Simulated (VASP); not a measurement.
The system is CuO.

```
Cu O
1.0
     2.34465   -1.71340    0.00000
     2.34465    1.71340    0.00000
    -0.86055    0.00000    5.05944
Cu O
2 2
Direct
  0.00320 0.49680 0.00000
  0.49680 0.00320 0.50000
  0.57140 0.40560 0.25370
  0.40560 0.57140 0.75370
```

Base run:

| Quantity | Value |
| --- | --- |
| Program | VASP 6.6.1 |
| Functional | PBEsol |
| Potentials or basis | VASP PAW PBE potentials, release 64 (Cu, O) |
| Cutoff | 600 eV |
| k mesh | 8 × 8 × 5 |
| Occupations | gaussian, width 0.05 eV |
| Spin | collinear spin, ferromagnetic start |
| Starting moments | [0.71, 0.71, 0.42, 0.42] μB |
| Fixed moment | 2.2 μB |
| Hubbard terms | Cu d U = 6.0 eV |

Its results: pressure -2.9 GPa; site moments Cu +0.72; O +0.32 μB; largest force 0.694 eV/Å.

The run is repeated on the same cell with these changes: fixed moment from 2.2 μB to 1.8 μB; moments at the start from [0.71, 0.71, 0.42, 0.42] to [0.63, 0.63, 0.32, 0.32]. What comes out?

Pressure -5.5 GPa; site moments Cu +0.63; O +0.24 μB; largest force 0.724 eV/Å.

Caveats: the PAW data sets were made with another functional, which shifts forces and pressure a little; the total moment is fixed, so each spin has its own Fermi level and the state may be an excited one; the cell stands under tension (at least some runs).

Two timed runs behind this (PBEsol+U single point; inputs of 4 atoms) took 3.3 min of wall time each, on one MPI rank of virtual AMD Turin. Launch command: `mpirun -np 1 vasp_std > vasp.out`. The hosts were shared, so the times are rough.
